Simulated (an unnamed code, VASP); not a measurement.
## One calculation of NiO2, two programs

```xyz
3
Lattice="1.3735 0.7930 6.8319 -1.3735 0.7930 6.8319 0.0000 -1.5860 6.8319" Properties=species:S:1:pos:R:3 pbc="T T T"
Ni    0.0000    0.0000    0.0000
O     0.0000    0.0000    7.7636
O     0.0000    0.0000   12.7322
```

Alike in both runs: task single point; functional PBEsol; k mesh 11 × 11 × 11; occupations fermi-dirac, width 0.05 eV; collinear spin.

```csv
,VASP,unnamed code
version,VASP 6.6.1,unnamed code
potentials or method,"VASP PAW PBE potentials, release 64 (Ni, O)",unnamed-code PAW
plane-wave cutoff (eV),520,420
valence electrons in the cell,22,30
```

|  | VASP | unnamed code | unnamed code less VASP |
| --- | --- | --- | --- |
| gap on the k mesh at the Fermi level (eV) | 1.34 | 1.36 | +0.022 |
| least direct gap on the mesh (eV) | 1.63 | 1.65 | +0.020 |
| pressure (GPa) | 5.1 | 4.6 | -0.53 |
| traceless stress, the component that is largest in VASP (GPa) | -2.26 | -2.05 | +0.215 |
| rms of the force components (eV/Å) | 0.215 | 0.180 | -0.0348 |
| net moment per atom (μB) | 0.00 | 0.00 | 0.000 |

VASP's potentials were made for PBE, not for PBEsol. Atom by atom the forces differ by 0.035 eV/Å (rms over components). With one functional, cell and mesh, what is left measures potentials, basis and numerics. VASP's potentials hold 22 valence electrons a cell and the unnamed code's 30, so a difference there can come from the potentials and not from the codes.

Noted on the unnamed code's run: odd divisions of the mesh miss points on the zone boundary, where band edges often lie, so the gap on the mesh can be too wide.

Time and hardware:

- unnamed code: 21 s of wall time on 1 thread of an Intel Xeon at 2.3 GHz, started by `dft run input.yaml --threads 1 --pin off --max-ram 3584MiB --backend cpu --events-out ev --progress --plain --runs-dir out`.

Each time is that of a single run on a host shared with other jobs, which can slow it. A time includes anything else that the run computed. The unnamed code was a development build. These times show the scale of the cost.
